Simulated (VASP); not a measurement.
## CdTe: single point with PBE+D3(BJ)

CdTe:

```xyz
2
Lattice="0.0000 3.3533 3.3533 3.3533 0.0000 3.3533 3.3533 3.3533 0.0000" Properties=species:S:1:pos:R:3 pbc="T T T"
Cd    0.0000    0.0000    0.0000
Te    1.6766    1.6766    1.6766
```

```
Program             : VASP 6.6.1
Task                : single point
Functional          : PBE
Dispersion          : D3(BJ)
Potentials or basis : VASP PAW PBE potentials, release 64 (Cd, Te)
Cutoff              : 500 eV
k mesh              : 8 × 8 × 8
Occupations         : gaussian, width 0.02 eV
Spin                : no spin polarisation
```

| Property | Result |
| --- | --- |
| Pressure | -2.7 GPa |
| Band gap on the k mesh | 0.47 eV |
| Dispersion energy per atom | -0.303 eV |

Levels at points of the mesh, in eV from the valence-band top:
```
           k point  band 6  band 7  band 8  band 9  band 10  band 11  band 12  band 13
(0.00, 0.00, 0.00)   -7.79    0.00    0.00    0.00     0.47     4.66     4.66     4.66
(0.50, 0.00, 0.00)   -7.52   -3.88   -0.64   -0.64     1.71     5.21     5.21     6.93
(0.50, 0.50, 0.00)   -7.41   -3.84   -1.54   -1.54     2.66     2.82     8.32     8.61
```

Run time: 28 s on 1 thread of Intel Xeon 8481C, on a shared host, peak memory 0.23 GiB.

Caveat: semilocal functionals underestimate gaps, and a narrow one can read as zero; spin-orbit coupling is left out, which moves the levels of the heavy elements. A hybrid or GW would open this gap; PBE tends to underestimate it.
